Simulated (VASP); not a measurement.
# ThB (C2/m) in VASP: single point with PBEsol

Aim: the single point of ThB with PBEsol.

Program: VASP 6.6.1. These are calculated values, not measurements. Logs are shortened: lines on timing, memory, paths and dates and some standing lists are left out, and cuts for length are marked.

### Step 1. The cell of the first run

It takes space group C2/m (No. 12, monoclinic). The conventional cell has a = 13.247 Å, b = 3.662 Å, c = 3.233 Å, α = 90.00°, β = 91.72°, γ = 90.00°. Within 3.8 Å of Th (site symmetry m) lie 6 B at 2.70 to 2.79 Å and 6 Th at 3.23 to 3.70 Å. B (site symmetry m) has 2 B at 1.74 to 1.78 Å within 2.3 Å.

### Step 2. Single point, PBEsol

Input file INCAR:

```
ALGO = Normal
EDIFF = 1E-6
ENCUT = 500
GGA = PS
GGA_COMPAT = False
ISIF = 2
ISMEAR = 0
LASPH = True
LCHARG = False
LMAXMIX = 6
LREAL = False
LWAVE = False
NBANDS = 23
NELM = 200
PREC = Accurate
SIGMA = 0.05
```

Input file KPOINTS:

```
k-points
0
Gamma
  10 10 10
```

Input file POSCAR:

```
ThB
1.0
    1.8310942676     -6.6226170056     -0.0993392551
    1.8310942676      6.6226170056      0.0993392551
    0.0000000000      0.0484964341      3.2330956059
Th B
2 2
Direct
    0.8761494040      0.1238505960      0.2500000000
    0.1238505960      0.8761494040      0.7500000000
    0.5263398077      0.4736601923      0.2500000000
    0.4736601923      0.5263398077      0.7500000000
```

Potentials or basis: VASP PAW PBE potentials, release 64 (Th, B).

On the command line:

```sh
> cat potpaw_PBE.64/Th/POTCAR potpaw_PBE.64/B/POTCAR > POTCAR
> mpirun -np 1 vasp_std > vasp.out
```

OUTCAR:

```text
EDIFF = 1E-6
   ENCUT = 500
   GGA = PS
   ISIF = 2
   ISMEAR = 0
   LASPH = True
   LREAL = False
   NELM = 200
   PREC = Accurate

 ion  position               nearest neighbor table
   1  0.876  0.124  0.250-   3 2.70   3 2.70   4 2.74   4 2.74   4 2.79   4 2.79   2 3.61   2 3.70

   2  0.124  0.876  0.750-   4 2.70   4 2.70   3 2.74   3 2.74   3 2.79   3 2.79   1 3.61   1 3.70

   3  0.526  0.474  0.250-   4 1.74   4 1.78   1 2.70   1 2.70   2 2.74   2 2.74   2 2.79   2 2.79

   4  0.474  0.526  0.750-   3 1.74   3 1.78   2 2.70   2 2.70   1 2.74   1 2.74   1 2.79   1 2.79

  LATTYP: Found a base centered monoclinic cell.
 ALAT       =    13.2467240162
 B/A-ratio  =     0.2764599406
 C/A-ratio  =     0.2440950158
 COS(beta)  =    -0.0299932515

  Lattice vectors:

 A1 = (  -1.8310942676,  -6.6226170056,  -0.0993392551)
 A2 = (   1.8310942676,  -6.6226170056,  -0.0993392551)
 A3 = (   0.0000000000,   0.0484964341,   3.2330956059)

Analysis of symmetry for initial positions (statically):
=====================================================================
 Subroutine PRICEL returns:
 Original cell was already a primitive cell.

 Routine SETGRP: Setting up the symmetry group for a
 base centered monoclinic supercell.

 Subroutine GETGRP returns: Found  4 space group operations
 (whereof  4 operations were pure point group operations)
 out of a pool of  4 trial point group operations.

The static configuration has the point symmetry C_2h.

Analysis of symmetry for dynamics (positions and initial velocities):
=====================================================================
 Subroutine PRICEL returns:
 Original cell was already a primitive cell.

 Routine SETGRP: Setting up the symmetry group for a
 base centered monoclinic supercell.

 Subroutine GETGRP returns: Found  4 space group operations
 (whereof  4 operations were pure point group operations)
 out of a pool of  4 trial point group operations.

The dynamic configuration has the point symmetry C_2h.

 Subroutine INISYM returns: Found  4 space group operations
 (whereof  4 operations are pure point group operations),
 and found     1 'primitive' translations

----------------------------------------------------------------------------------------

                                     Primitive cell

  volume of cell :      78.3955

  direct lattice vectors                    reciprocal lattice vectors
     1.831094268 -6.622617006 -0.099339255     0.273060764 -0.075515846  0.001132738
     1.831094268  6.622617006  0.099339255     0.273060764  0.075515846 -0.001132738
     0.000000000  0.048496434  3.233095606     0.000000000 -0.004640561  0.309370700

  length of vectors
     6.871814208  6.871814208  3.233459309     0.283312737  0.283312737  0.309405502

  position of ions in fractional coordinates (direct lattice)
     0.876149404  0.123850596  0.250000000
     0.123850596  0.876149404  0.750000000
     0.526339808  0.473660192  0.250000000
     0.473660192  0.526339808  0.750000000

  ion indices of the primitive-cell ions
   primitive index   ion index
                 1           1
                 2           2
                 3           3
                 4           4

----------------------------------------------------------------------------------------

 KPOINTS: k-points

Automatic generation of k-mesh.
 Grid dimensions read from file:
 generate k-points for:   10   10   10

 Generating k-lattice:

  Cartesian coordinates                     Fractional coordinates (reciprocal lattice)
     0.027306076 -0.007551585  0.000113274     0.100000000 -0.000000000 -0.000000000
     0.027306076  0.007551585 -0.000113274    -0.000000000  0.100000000  0.000000000
     0.000000000 -0.000464056  0.030937070     0.000000000  0.000000000  0.100000000

  Length of vectors
     0.028331274  0.028331274  0.030940550

  Shift w.r.t. Gamma in fractional coordinates (k-lattice)
     0.000000000  0.000000000  0.000000000

 Subroutine IBZKPT returns following result:
 ===========================================

 Found    282 irreducible k-points:

 Following reciprocal coordinates:
            Coordinates               Weight
  0.000000  0.000000  0.000000      1.000000
  0.100000  0.000000  0.000000      4.000000
  0.200000  0.000000  0.000000      4.000000
  0.300000  0.000000  0.000000      4.000000
  0.400000  0.000000  0.000000      4.000000
  0.500000  0.000000  0.000000      2.000000
[... 16 lines left out ...]
  0.300000  0.300000  0.000000      2.000000
  0.400000  0.300000 -0.000000      4.000000
 [... further k-points ...]
   k-points           NKPTS =    282   k-points in BZ     NKDIM =    282   number of bands    NBANDS=     23
   number of dos      NEDOS =    301   number of ions     NIONS =      4
   total plane-waves  NPLWV =  60000
   dimension x,y,z NGX =    50 NGY =   50 NGZ =   24
   dimension x,y,z NGXF=   100 NGYF=  100 NGZF=   48
   ions per type =               2   2
   NGX,Y,Z   is equivalent  to a cutoff of  12.10, 12.10, 12.34 a.u.
   NGXF,Y,Z  is equivalent  to a cutoff of  24.19, 24.19, 24.68 a.u.
 SYSTEM =  unknown system
   PREC   = accura    normal or accurate (medium, high low for compatibility)
   ISTART =      0    job   : 0-new  1-cont  2-samecut
   ICHARG =      2    charge: 1-file 2-atom 10-const
   ISPIN  =      1    spin polarized calculation?
   LNONCOLLINEAR =      F non collinear calculations
   LSORBIT =      F    spin-orbit coupling
   LASPH  =      T    aspherical Exc in radial PAW
   ENCUT  =  500.0 eV  36.75 Ry    6.06 a.u.  12.53 12.53  5.90*2*pi/ulx,y,z
   NELM   =    200;   NELMIN=  2; NELMDL= -5     # of ELM steps
   EDIFF  = 0.1E-05   stopping-criterion for ELM
   LREAL  =      F    real-space projection
   EDIFFG = 0.1E-04   stopping-criterion for IOM
   NSW    =      0    number of steps for IOM
   IBRION =     -1    ionic relax: 0-MD 1-quasi-New 2-CG
   NFREE  =      0    steps in history (QN), initial steepest desc. (CG)
   ISIF   =      2    stress and relaxation
   ISYM   =      2    0-nonsym 1-usesym 2-fastsym
   POTIM  = 0.5000    time-step for ionic-motion
   TEBEG  =    0.0;   TEEND  =   0.0 temperature during run
   PSTRESS=    0.0 pullay stress
   NELECT =      30.0000    total number of electrons
   NUPDOWN=      -1.0000    fix difference up-down
   EMIN   =  10.00;   EMAX   =-10.00  energy-range for DOS
   EFERMI =   0.00;   METHOD = LEGACY
   ISMEAR =     0;   SIGMA  =   0.05  broadening in eV -4-tet -1-fermi 0-gaus
   EFERMI_NEDOS =   21; number of points for ismear=-14 and -15
   IALGO  =     38    algorithm
   IMIX   =      4    mixing-type and parameters
     AMIX     =   0.40;   BMIX     =  1.00
     AMIX_MAG =   1.60;   BMIX_MAG =  1.00
  volume/ion in A,a.u.               =      19.60       132.26
  Fermi-wavevector in a.u.,A,eV,Ry     =   1.188552  2.246038 19.220351  1.412656
  Thomas-Fermi vector in A             =   2.324679
   LORBIT       =      0    0 simple, 1 ext, 2 COOP (PROOUT), +10 PAW based schemes
   GGA     = PS    functional components
   LHFCALC =     F    Hartree Fock is set to
   AEXX    =    0.0000 exact exchange contribution
   IVDW    =     0    specifies the selected vdW correction
   LEPSILON=     F    determine dielectric tensor
   LRPA    =     F    only Hartree local field effects (RPA)
 non-spin polarized calculation
 Gauss-broadening in eV      SIGMA  =   0.05
  energy-cutoff  :      500.00
  volume of cell :       78.40
 maximum number of plane-waves:      2022
   NGX = 25   NGY = 25   NGZ = 11

 number of electron      30.0000002 magnetization

 Free energy of the ion-electron system (eV)
  ---------------------------------------------------
  ext. energy  EPLUGINS =         0.00000000
  ---------------------------------------------------
  free energy    TOTEN  =       -31.49325744 eV

  energy without entropy =      -31.48761742  energy(sigma->0) =      -31.49043743

 E-fermi :   7.2311     XC(G=0): -11.1002

 val. band max:        7.2298484609   @ k =   0.5000   0.4000   0.2000
 cond. band min:       7.2332980965   @ k =  -0.2000   0.2000   0.2000
 fundamental gap:      0.0034496356
 Fermi energy:         7.2311395925

 k-point     1 :       0.0000    0.0000    0.0000
  band No.  band energies     occupation
      1     -32.0704      2.00000
      2     -31.9835      2.00000
      3     -11.0618      2.00000
      4      -9.6917      2.00000
      5      -9.5717      2.00000
      6      -9.5220      2.00000
[... 15 lines left out ...]
     22       9.4826      0.00000
     23       9.9463      0.00000

 k-point     2 :       0.1000    0.0000    0.0000
  band No.  band energies     occupation
      1     -32.0634      2.00000
      2     -31.9786      2.00000
      3     -11.0220      2.00000
      4      -9.8594      2.00000
      5      -9.7246      2.00000
      6      -9.4992      2.00000
[... 15 lines left out ...]
     22       9.6526      0.00000
     23       9.9700      0.00000

 k-point     3 :       0.2000    0.0000    0.0000
  band No.  band energies     occupation
      1     -32.0450      2.00000
      2     -31.9660      2.00000
      3     -10.9161      2.00000
      4     -10.2568      2.00000
      5     -10.0414      2.00000
      6      -9.5068      2.00000
[... 15 lines left out ...]
     22       9.8347      0.00000
     23      10.0187      0.00000

 k-point     4 :       0.3000    0.0000    0.0000
  band No.  band energies     occupation
      1     -32.0218      2.00000
      2     -31.9507      2.00000
      3     -10.8171      2.00000
      4     -10.6558      2.00000
      5     -10.3823      2.00000
      6      -9.5329      2.00000
[... 15 lines left out ...]
     22       9.8521      0.00000
     23      10.0502      0.00000

 k-point     5 :       0.4000    0.0000    0.0000
  band No.  band energies     occupation
      1     -32.0026      2.00000
      2     -31.9385      2.00000
      3     -11.0323      2.00000
      4     -10.7458      2.00000
      5     -10.5241      2.00000
      6      -9.5655      2.00000
[... 15 lines left out ...]
     22       9.8550      0.00000
     23      10.0784      0.00000

 k-point     6 :       0.5000    0.0000    0.0000
  band No.  band energies     occupation
      1     -31.9951      2.00000
      2     -31.9340      2.00000
      3     -11.1425      2.00000
      4     -10.8166      2.00000
      5     -10.4980      2.00000
      6      -9.5817      2.00000
[... 15 lines left out ...]
     22       9.8512      0.00000
     23      10.0626      0.00000

 k-point     7 :       0.1000    0.1000    0.0000
  band No.  band energies     occupation
      1     -32.0464      2.00000
      2     -31.9646      2.00000
      3     -10.9331      2.00000
      4     -10.2482      2.00000
      5     -10.0564      2.00000
      6      -9.4761      2.00000
[... 353 lines left out ...]
     22       9.7060      0.00000
     23       9.9798      0.00000

 k-point    21 :      -0.3000    0.2000   -0.0000
  band No.  band energies     occupation
      1     -32.0545      2.00000
      2     -31.9877      2.00000
      3     -10.8971      2.00000
      4      -9.9156      2.00000
      5      -9.6956      2.00000
      6      -9.6481      2.00000
[... 15 lines left out ...]
     22       9.6756      0.00000
     23       9.9648      0.00000

 k-point    22 :      -0.2000    0.2000   -0.0000
  band No.  band energies     occupation
      1     -32.0640      2.00000
      2     -31.9900      2.00000
      3     -10.9690      2.00000
      4      -9.7288      2.00000
      5      -9.6592      2.00000
      6      -9.5326      2.00000
[... 15 lines left out ...]
     22       9.5743      0.00000
     23       9.9495      0.00000

 k-point    23 :       0.3000    0.3000    0.0000
  band No.  band energies     occupation
      1     -31.9975      2.00000
      2     -31.9437      2.00000
      3     -11.0930      2.00000
      4     -10.6547      2.00000
      5     -10.4602      2.00000
      6      -9.6719      2.00000
[... 15 lines left out ...]
     22       9.8105      0.00000
     23      10.0050      0.00000

 k-point    24 :       0.4000    0.3000   -0.0000
  band No.  band energies     occupation
      1     -32.0105      2.00000
      2     -31.9622      2.00000
      3     -10.8908      2.00000
      4     -10.4137      2.00000
      5     -10.3439      2.00000
      6      -9.7734      2.00000
[... 15 lines left out ...]
     22       9.7730      0.00000
     23       9.8864      0.00000

 [... further k-points ...]
[... 5 lines left out ...]
  --------------------------------------------------------------------------------------
  -------------------------------------------------------------------------------------
  Total        0.1693489      0.1557509      0.2322687      0.0000000     -1.1000693      0.0000000
  in kB        3.4610021      3.1830969      4.7469011      0.0000000    -22.4822347      0.0000000
  external PRESSURE =       3.7970000 kB  Pullay stress =       0.0000000 kB

 VOLUME and BASIS-vectors are now :
 -----------------------------------------------------------------------------
  energy-cutoff  :      500.00
  volume of cell :       78.40
      direct lattice vectors                 reciprocal lattice vectors
     1.831094268 -6.622617006 -0.099339255     0.273060764 -0.075515846  0.001132738
     1.831094268  6.622617006  0.099339255     0.273060764  0.075515846 -0.001132738
     0.000000000  0.048496434  3.233095606     0.000000000 -0.004640561  0.309370700

 POSITION                                       TOTAL-FORCE (eV/Angst)
 -----------------------------------------------------------------------------------
      1.83109     -4.97006      0.73354         0.000000      0.039862     -0.263633
      1.83109      5.01856      2.49955         0.000000     -0.039862      0.263633
      1.83109     -0.33675      0.80304         0.000000     -0.012106      0.143994
      1.83109      0.38525      2.43005         0.000000      0.012106     -0.143994
 -----------------------------------------------------------------------------------
    total drift:                               -0.000000      0.000000      0.000000

  FREE ENERGIE OF THE ION-ELECTRON SYSTEM (eV)
  ---------------------------------------------------
  free  energy   TOTEN  =       -31.4932574447 eV

  energy  without entropy=      -31.4876174238  energy(sigma->0) =      -31.49043743
```

Wall time 12 min (1 thread of Intel Xeon Platinum 8488C (Sapphire Rapids), shared host); peak memory 0.6 GiB.

What came out:

```
Free energy            : -31.4933 eV
Pressure               : 0.4 GPa
Largest force          : 0.267 eV/Å
Band gap on the k mesh : zero (bands 15 and 16 overlap by 1.89 eV)
```

Forces on the atoms (eV/Å):
```
Th   0.000  0.040 -0.264
Th   0.000 -0.040  0.264
B    0.000 -0.012  0.144
B    0.000  0.012 -0.144
```

Stress tensor (GPa, compression positive):
```
 0.35  0.00  0.00
 0.00  0.32 -2.25
 0.00 -2.25  0.47
```

Levels at points of the mesh, in eV from the Fermi level:
```
           k point  band 13  band 14  band 15  band 16  band 17  band 18
(0.00, 0.00, 0.00)    -2.34    -1.86    -0.84    -0.22     0.91     0.98
(0.50, 0.00, 0.00)    -2.03    -0.39    -0.35     0.08     0.64     1.55
(0.50, 0.50, 0.00)    -2.05    -1.71    -1.40    -0.42     1.21     1.57
(0.00, 0.00, 0.50)    -1.62    -1.52    -0.37    -0.22     0.97     1.03
(0.50, 0.00, 0.50)    -2.59    -2.35     0.45     0.53     1.46     1.60
(0.50, 0.50, 0.50)    -1.56    -1.45    -1.04    -0.94     0.67     0.67
```

Caveat: the PAW data sets were made with another functional, which shifts forces and pressure a little; spin-orbit coupling is left out, which moves the levels of the heavy elements.
